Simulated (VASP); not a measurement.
Set up this calculation in VASP 6.6.1, as the native input.

```
Task                   : single point
Functional             : PBE
Potentials or basis    : VASP PAW PBE potentials, release 64 (Al, N)
Cutoff                 : 600 eV
k mesh                 : 9 × 9 × 6
Occupations            : gaussian, width 0.02 eV
Spin                   : no spin polarisation
Dipole correction      : no
Further INCAR settings : ALGO = Normal; EDIFF = 1e-06; NBANDS = 16
```

The structure of AlN lies in POSCAR:

```
AlN
1.0
    3.0404334739      0.0000000000      0.0000000000
   -1.5202167370      2.6330926269      0.0000000000
    0.0000000000      0.0000000000      4.8373042028
Al N
2 2
Direct
    0.3333333333      0.6666666667     -0.0018154186
    0.6666666667      0.3333333333      0.4981845814
    0.3333333333      0.6666666667      0.3818154186
    0.6666666667      0.3333333333      0.8818154186
```

One way to write it, as run:

INCAR

```
SYSTEM = AlN
  PREC = Accurate
  ENCUT = 600
  EDIFF = 1E-6
  ISMEAR = 0
  SIGMA = 0.02
  LREAL = .FALSE.
  LASPH = .TRUE.
  NELM = 120
  ALGO = Normal
  ISIF = 2
  LWAVE = .FALSE.
  LCHARG = .FALSE.
  GGA = PE
  NBANDS = 16
  GGA_COMPAT = .FALSE.
```

KPOINTS

```
Automatic mesh
0
G
  9 9 6
  0 0 0
```

Potentials or basis: VASP PAW PBE potentials, release 64 (Al, N).

Launch:

```sh
$ cat potpaw_PBE.64/Al/POTCAR potpaw_PBE.64/N/POTCAR > POTCAR
$ mpirun -np 1 vasp_std > vasp.out
```

It gave:

```
Pressure               : 21.6 GPa
Largest force          : 0.010 eV/Å
Band gap on the k mesh : 4.84 eV
```

Caveat: the cell stands under pressure.

Wall time 14 s on 1 thread of Intel Xeon 8481C, on a shared host, peak memory 0.17 GiB.
